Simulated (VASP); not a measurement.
A run of VASP 6.6.1 is set up as follows.

POSCAR

```
KBr
1.0
    0.0000000000      2.9632500000      3.2925000000
    2.9632500000      0.0000000000      3.2925000000
    2.9632500000      2.9632500000      0.0000000000
K Br
1 1
Direct
    0.0000000000      0.0000000000      0.0000000000
    0.5000000000      0.5000000000      0.5000000000
```

INCAR.step1

```
SYSTEM = KBr
ALGO = Normal
EDIFF = 1E-4
ENCUT = 520
GGA = PE
ISMEAR = 0
LASPH = .TRUE.
LCHARG = .FALSE.
LREAL = .FALSE.
LWAVE = .TRUE.
NBANDS = 15
NELM = 80
PREC = Accurate
SIGMA = 0.05
```

Contents of INCAR.step2:

```
SYSTEM = KBr
ALGO = Normal
EDIFF = 1E-6
ENCUT = 520
ISIF = 2
ISMEAR = 0
ISTART = 1
LASPH = .TRUE.
LCHARG = .FALSE.
LMIXTAU = .TRUE.
LREAL = .FALSE.
LWAVE = .FALSE.
METAGGA = R2SCAN
NBANDS = 15
NELM = 80
PREC = Accurate
SIGMA = 0.05
```

Contents of KPOINTS:

```
k-points
0
G
  6 6 6
  0 0 0
```

Potentials or basis: VASP PAW PBE potentials, release 64 (K_sv, Br).

Run with:

```console
$ cat potpaw_PBE.64/K_sv/POTCAR potpaw_PBE.64/Br/POTCAR > POTCAR
$ cp INCAR.step1 INCAR
$ mpirun -np 1 vasp_std > vasp.out
$ cp INCAR.step2 INCAR
$ mpirun -np 1 vasp_std > vasp.out
```

(1) Predict the band gap on the k mesh.

(2) Predict the pressure.

## Answers

(1) 5.61 eV.

(2) 7.2 GPa.

Caveat: the cell differs from its parent crystal (strain -0.1000 x Voigt [1, 1, 0, 0, 0, 0]); the stress differs along the axes, from 1 to 10 GPa; the PAW data sets were made with another functional, which shifts forces and pressure a little.

Cost: the r2SCAN single point behind this (2 atoms in its input) needed 78 s on one MPI rank of AMD EPYC 9R45 (Zen 5). The host was shared with other jobs, which can slow a run.
